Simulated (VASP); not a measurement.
# CoSi2 (I4/mmm) in VASP: a series of runs

Runs on CoSi2. Level: PBEsol. Tasks: single point.

Program: VASP 6.6.1. These are calculated values, not measurements. Logs are shortened: lines on timing, memory, paths and dates and some standing lists are left out, and cuts for length are marked.

## 1. The cell of the first run

The structure is tetragonal, space group I4/mmm (No. 139). The conventional cell has a = 3.587 Å, b = 3.587 Å, c = 5.456 Å, α = 90.00°, β = 90.00°, γ = 90.00°. Co (site symmetry 4/mmm) has 8 Si at 2.25 Å within 3.0 Å. Within 3.0 Å of Si (site symmetry -4m2) lie 4 Co at 2.25 Å and 6 Si at 2.54 to 2.73 Å.

## 2. Single point, PBEsol (biaxial strain in the a-b plane: -4.5 %)

Input file INCAR:

```
PREC = Accurate ; ENCUT = 520
EDIFF = 1E-6 ; ISMEAR = 0
SIGMA = 0.1 ; LREAL = F
LASPH = T ; NELM = 100
ALGO = Normal ; ISIF = 2
LWAVE = F ; LCHARG = F
GGA = PS ; NBANDS = 26
```

Input file KPOINTS:

```
Automatic mesh
0
Gamma
  10 10 8
```

Input file POSCAR:

```
CoSi2
1.0
    2.5367225329      2.5367225329      0.0000000000
   -2.5367225329      2.5367225329      0.0000000000
    0.0000000000      0.0000000000      5.4559456363
Co Si
2 4
Direct
    0.0000000000      0.0000000000      0.0000000000
    0.5000000000      0.5000000000      0.5000000000
    0.0000000000      0.5000000000      0.7500000000
    0.5000000000      0.0000000000      0.7500000000
    0.5000000000      0.0000000000      0.2500000000
    0.0000000000      0.5000000000      0.2500000000
```

Potentials or basis: VASP PAW PBE potentials, release 64 (Co, Si).

Run with:

```
cat potpaw_PBE.64/Co/POTCAR potpaw_PBE.64/Si/POTCAR > POTCAR
mpirun -np 1 vasp_std > vasp.out
```

OUTCAR:

```text
PREC = Accurate
   ENCUT = 520
   EDIFF = 1E-6
   ISMEAR = 0
   LREAL = F
   LASPH = T
   NELM = 100
   ISIF = 2
   GGA = PS

 ion  position               nearest neighbor table
   1  0.000  0.000  0.000-   3 2.25   4 2.25   5 2.25   6 2.25   3 2.25   6 2.25   4 2.25   5 2.25

   2  0.500  0.500  0.500-   3 2.25   4 2.25   5 2.25   6 2.25   4 2.25   5 2.25   3 2.25   6 2.25

   3  0.000  0.500  0.750-   1 2.25   2 2.25   1 2.25   2 2.25   4 2.54   4 2.54   4 2.54   4 2.54
                             6 2.73   6 2.73
   4  0.500  0.000  0.750-   1 2.25   2 2.25   2 2.25   1 2.25   3 2.54   3 2.54   3 2.54   3 2.54
                             5 2.73   5 2.73
   5  0.500  0.000  0.250-   1 2.25   2 2.25   2 2.25   1 2.25   6 2.54   6 2.54   6 2.54   6 2.54
                             4 2.73   4 2.73
   6  0.000  0.500  0.250-   1 2.25   2 2.25   1 2.25   2 2.25   5 2.54   5 2.54   5 2.54   5 2.54
                             3 2.73   3 2.73

  LATTYP: Found a simple tetragonal cell.
 ALAT       =     3.5874674100
 C/A-ratio  =     1.5208348990

  Lattice vectors:

 A1 = (   2.5367225329,   2.5367225329,   0.0000000000)
 A2 = (  -2.5367225329,   2.5367225329,   0.0000000000)
 A3 = (   0.0000000000,   0.0000000000,   5.4559456363)

Analysis of symmetry for initial positions (statically):
=====================================================================
 Subroutine PRICEL returns following result:

  LATTYP: Found a body centered tetragonal cell.
 ALAT       =     3.5874674100
 C/A-ratio  =     1.5208348990

  Lattice vectors:

 A1 = (   2.5367225329,   0.0000000000,  -2.7279728182)
 A2 = (  -2.5367225329,   0.0000000000,  -2.7279728182)
 A3 = (   0.0000000000,   2.5367225329,   2.7279728182)

   2 primitive cells build up your supercell.

 Routine SETGRP: Setting up the symmetry group for a
 simple tetragonal supercell.

 Subroutine GETGRP returns: Found 16 space group operations
 (whereof 16 operations were pure point group operations)
 out of a pool of 16 trial point group operations.

The static configuration has the point symmetry D_4h.

Analysis of symmetry for dynamics (positions and initial velocities):
=====================================================================
 Subroutine PRICEL returns following result:

  LATTYP: Found a body centered tetragonal cell.
 ALAT       =     3.5874674100
 C/A-ratio  =     1.5208348990

  Lattice vectors:

 A1 = (   2.5367225329,   0.0000000000,  -2.7279728182)
 A2 = (  -2.5367225329,   0.0000000000,  -2.7279728182)
 A3 = (   0.0000000000,   2.5367225329,   2.7279728182)

   2 primitive cells build up your supercell.

 Routine SETGRP: Setting up the symmetry group for a
 simple tetragonal supercell.

 Subroutine GETGRP returns: Found 16 space group operations
 (whereof 16 operations were pure point group operations)
 out of a pool of 16 trial point group operations.

The dynamic configuration has the point symmetry D_4h.

 Subroutine INISYM returns: Found 16 space group operations
 (whereof 16 operations are pure point group operations),
 and found     2 'primitive' translations

----------------------------------------------------------------------------------------

                                     Primitive cell

  volume of cell :      35.1088

  direct lattice vectors                    reciprocal lattice vectors
     2.536722533  0.000000000 -2.727972818     0.197104726  0.197104726 -0.183286284
    -2.536722533  0.000000000 -2.727972818    -0.197104726  0.197104726 -0.183286284
     0.000000000  2.536722533  2.727972818     0.000000000  0.394209452  0.000000000

  length of vectors
     3.725157299  3.725157299  3.725157299     0.333608165  0.333608165  0.394209452

  position of ions in fractional coordinates (direct lattice)
     0.000000000  0.000000000  0.000000000
     0.250000000  0.750000000  0.500000000
     0.750000000  0.250000000  0.500000000

  ion indices of the primitive-cell ions
   primitive index   ion index
                 1           1
                 2           3
                 3           4

----------------------------------------------------------------------------------------

 KPOINTS: Automatic mesh

Automatic generation of k-mesh.
 Grid dimensions read from file:
 generate k-points for:   10   10    8

 Generating k-lattice:

  Cartesian coordinates                     Fractional coordinates (reciprocal lattice)
     0.019710473  0.019710473  0.000000000     0.100000000  0.000000000  0.000000000
    -0.019710473  0.019710473  0.000000000     0.000000000  0.100000000  0.000000000
     0.000000000  0.000000000  0.022910785     0.000000000  0.000000000  0.125000000

  Length of vectors
     0.027874818  0.027874818  0.022910785

  Shift w.r.t. Gamma in fractional coordinates (k-lattice)
     0.000000000  0.000000000  0.000000000

 Subroutine IBZKPT returns following result:
 ===========================================

 Found    105 irreducible k-points:

 Following reciprocal coordinates:
            Coordinates               Weight
  0.000000  0.000000  0.000000      1.000000
  0.100000  0.000000  0.000000      4.000000
  0.200000  0.000000  0.000000      4.000000
  0.300000  0.000000  0.000000      4.000000
  0.400000  0.000000  0.000000      4.000000
  0.500000  0.000000  0.000000      2.000000
[... 16 lines left out ...]
  0.100000  0.000000  0.125000      8.000000
  0.200000  0.000000  0.125000      8.000000
 [... further k-points ...]
   k-points           NKPTS =    105   k-points in BZ     NKDIM =    105   number of bands    NBANDS=     26
   number of dos      NEDOS =    301   number of ions     NIONS =      6
   total plane-waves  NPLWV =  32928
   dimension x,y,z NGX =    28 NGY =   28 NGZ =   42
   dimension x,y,z NGXF=    56 NGYF=   56 NGZF=   84
   ions per type =               2   4
   NGX,Y,Z   is equivalent  to a cutoff of  12.98, 12.98, 12.80 a.u.
   NGXF,Y,Z  is equivalent  to a cutoff of  25.95, 25.95, 25.60 a.u.
 SYSTEM =  unknown system
   PREC   = accura    normal or accurate (medium, high low for compatibility)
   ISTART =      0    job   : 0-new  1-cont  2-samecut
   ICHARG =      2    charge: 1-file 2-atom 10-const
   ISPIN  =      1    spin polarized calculation?
   LNONCOLLINEAR =      F non collinear calculations
   LSORBIT =      F    spin-orbit coupling
   LASPH  =      T    aspherical Exc in radial PAW
   ENCUT  =  520.0 eV  38.22 Ry    6.18 a.u.   6.67  6.67 10.14*2*pi/ulx,y,z
   NELM   =    100;   NELMIN=  2; NELMDL= -5     # of ELM steps
   EDIFF  = 0.1E-05   stopping-criterion for ELM
   LREAL  =      F    real-space projection
   EDIFFG = 0.1E-04   stopping-criterion for IOM
   NSW    =      0    number of steps for IOM
   IBRION =     -1    ionic relax: 0-MD 1-quasi-New 2-CG
   NFREE  =      0    steps in history (QN), initial steepest desc. (CG)
   ISIF   =      2    stress and relaxation
   ISYM   =      2    0-nonsym 1-usesym 2-fastsym
   POTIM  = 0.5000    time-step for ionic-motion
   TEBEG  =    0.0;   TEEND  =   0.0 temperature during run
   PSTRESS=    0.0 pullay stress
   NELECT =      34.0000    total number of electrons
   NUPDOWN=      -1.0000    fix difference up-down
   EMIN   =  10.00;   EMAX   =-10.00  energy-range for DOS
   EFERMI =   0.00;   METHOD = LEGACY
   ISMEAR =     0;   SIGMA  =   0.10  broadening in eV -4-tet -1-fermi 0-gaus
   EFERMI_NEDOS =   21; number of points for ismear=-14 and -15
   IALGO  =     38    algorithm
   IMIX   =      4    mixing-type and parameters
     AMIX     =   0.40;   BMIX     =  1.00
     AMIX_MAG =   1.60;   BMIX_MAG =  1.00
  volume/ion in A,a.u.               =      11.70        78.98
  Fermi-wavevector in a.u.,A,eV,Ry     =   1.285541  2.429320 22.485189  1.652615
  Thomas-Fermi vector in A             =   2.417669
   LORBIT       =      0    0 simple, 1 ext, 2 COOP (PROOUT), +10 PAW based schemes
   GGA     = PS    functional components
   LHFCALC =     F    Hartree Fock is set to
   AEXX    =    0.0000 exact exchange contribution
   IVDW    =     0    specifies the selected vdW correction
   LEPSILON=     F    determine dielectric tensor
   LRPA    =     F    only Hartree local field effects (RPA)
 non-spin polarized calculation
 Gauss-broadening in eV      SIGMA  =   0.10
  energy-cutoff  :      520.00
  volume of cell :       70.22
 maximum number of plane-waves:      1924
 NGX is ok and might be reduce to    28
   NGX = 13   NGY = 13   NGZ = 21

 number of electron      34.0000017 magnetization

 Free energy of the ion-electron system (eV)
  ---------------------------------------------------
  ext. energy  EPLUGINS =         0.00000000
  ---------------------------------------------------
  free energy    TOTEN  =       -41.67286540 eV

  energy without entropy =      -41.66295850  energy(sigma->0) =      -41.66791195

 E-fermi :  11.2485     XC(G=0): -12.2732

 val. band max:       11.2328479740   @ k =   0.4000   0.2000   0.1250
 cond. band min:      11.2494224087   @ k =   0.2000   0.0000   0.1250
 fundamental gap:      0.0165744346
 Fermi energy:        11.2485202505

 k-point     1 :       0.0000    0.0000    0.0000
  band No.  band energies     occupation
      1      -2.6057      2.00000
      2       1.1307      2.00000
      3       3.4483      2.00000
      4       5.1466      2.00000
      5       6.6597      2.00000
      6       6.6597      2.00000
[... 18 lines left out ...]
     25      15.7437      0.00000
     26      18.2832      0.00000

 k-point     2 :       0.1000    0.0000    0.0000
  band No.  band energies     occupation
      1      -2.4914      2.00000
      2       1.2196      2.00000
      3       3.5588      2.00000
      4       4.8000      2.00000
      5       6.4186      2.00000
      6       6.7186      2.00000
[... 18 lines left out ...]
     25      16.7370      0.00000
[... 608 lines left out ...]
     25      17.1573      0.00000
     26      17.4193      0.00000

 k-point    24 :       0.2000    0.0000    0.1250
  band No.  band energies     occupation
      1      -2.0756      2.00000
      2       1.1011      2.00000
      3       3.8644      2.00000
      4       4.3558      2.00000
      5       5.6624      2.00000
      6       6.8976      2.00000
[... 18 lines left out ...]
     25      16.9214      0.00000
     26      17.6483      0.00000

 [... further k-points ...]

------------------------ aborting loop because EDIFF is reached ----------------------------------------

  FORCE on cell =-STRESS in cart. coord.  units (eV):
  Direction    XX          YY          ZZ          XY          YZ          ZX
  --------------------------------------------------------------------------------------
  -------------------------------------------------------------------------------------
  Total        7.9110668      7.9110668      4.2301903      0.0000000      0.0000000      0.0000000
  in kB      180.5093359    180.5093359     96.5216026      0.0000000      0.0000000      0.0000000
  external PRESSURE =     152.5134248 kB  Pullay stress =       0.0000000 kB

 VOLUME and BASIS-vectors are now :
 -----------------------------------------------------------------------------
  energy-cutoff  :      520.00
  volume of cell :       70.22
      direct lattice vectors                 reciprocal lattice vectors
     2.536722533  2.536722533  0.000000000     0.197104726  0.197104726  0.000000000
    -2.536722533  2.536722533  0.000000000    -0.197104726  0.197104726  0.000000000
     0.000000000  0.000000000  5.455945636     0.000000000  0.000000000  0.183286284

 POSITION                                       TOTAL-FORCE (eV/Angst)
 -----------------------------------------------------------------------------------
      0.00000      0.00000      0.00000         0.000000     -0.000000      0.000000
      0.00000      2.53672      2.72797         0.000000     -0.000000     -0.000000
     -1.26836      1.26836      4.09196        -0.000000      0.000000      0.000000
      1.26836      1.26836      4.09196        -0.000000      0.000000     -0.000000
      1.26836      1.26836      1.36399        -0.000000      0.000000      0.000000
     -1.26836      1.26836      1.36399        -0.000000      0.000000      0.000000
 -----------------------------------------------------------------------------------
    total drift:                               -0.000000      0.000000      0.000000

  FREE ENERGIE OF THE ION-ELECTRON SYSTEM (eV)
  ---------------------------------------------------
  free  energy   TOTEN  =       -41.6728653958 eV

  energy  without entropy=      -41.6629585022  energy(sigma->0) =      -41.66791195
```

It took 2.4 min on 1 thread of Intel Xeon Platinum 8488C (Sapphire Rapids), shared host; peak memory 0.28 GiB.

Results:

```yaml
Free_energy: -41.6729 eV
Pressure: 15.3 GPa
Band_gap_on_the_k_mesh: zero (bands 17 and 18 overlap by 3.89 eV)
```

Levels at points of the mesh, in eV from the Fermi level:
| k point | band 15 | band 16 | band 17 | band 18 | band 19 | band 20 |
| --- | --- | --- | --- | --- | --- | --- |
| (0.00, 0.00, 0.00) | -1.47 | 1.76 | 2.39 | 2.87 | 3.14 | 3.46 |
| (0.50, 0.00, 0.00) | -1.49 | -1.49 | 0.55 | 0.55 | 3.17 | 3.17 |
| (0.50, 0.50, 0.00) | -1.97 | -1.97 | -1.50 | -1.50 | 1.77 | 1.77 |
| (0.00, 0.00, 0.50) | -0.31 | -0.31 | -0.31 | -0.31 | 2.23 | 2.23 |
| (0.50, 0.00, 0.50) | -0.86 | -0.86 | -0.22 | -0.22 | 3.08 | 3.08 |
| (0.50, 0.50, 0.50) | -1.52 | -1.52 | -0.94 | -0.94 | 3.72 | 3.72 |

Caveat: the cell differs from its parent crystal (biaxial strain in the a-b plane: -4.5 %); the cell stands under pressure; the PAW data sets were made with another functional, which shifts forces and pressure a little; the run has no spin polarisation.

(Continued in part 2 of 2.)
